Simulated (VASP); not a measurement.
SnSe, 2 atoms in the cell. Symmetry: Fm-3m, No. 225, cubic system. The conventional cell has a = 6.005 Å, b = 6.005 Å, c = 6.005 Å, α = 90.00°, β = 90.00°, γ = 90.00°. Sn (site symmetry m-3m) has 6 Se at 3.00 Å within 4.0 Å. Se (site symmetry m-3m) has 6 Sn at 3.00 Å within 4.0 Å. 

* Program: VASP 6.6.1
* Task: vibrations by perturbation theory
* Functional: LDA
* Potentials or basis: VASP PAW LDA potentials, release 64 (Sn_d, Se)
* Cutoff: 500 eV
* k mesh: 8 × 8 × 8
* Occupations: gaussian, width 0.01 eV
* Spin: no spin polarisation
* Dipole correction: no
* Further INCAR settings: ALGO = Normal; EDIFF = 1e-08; IBRION = 8; NSW = 1

Potentials or basis: VASP PAW LDA potentials, release 64 (Sn_d, Se).

The run is started by

```sh
$ cat potpaw_LDA.64/Sn_d/POTCAR potpaw_LDA.64/Se/POTCAR > POTCAR
$ mpirun -np 1 vasp_std > vasp.out
```

Hardware: 1 thread of Intel(R) Xeon(R) Processor (Emerald Rapids), on a shared host.

Problem. How long does it take, and how much memory?

Solution. It took 4.6 min on 1 thread of Intel(R) Xeon(R) Processor (Emerald Rapids) (shared host), peak memory 0.27 GiB. Counts: scf iterations 174, k points 29.
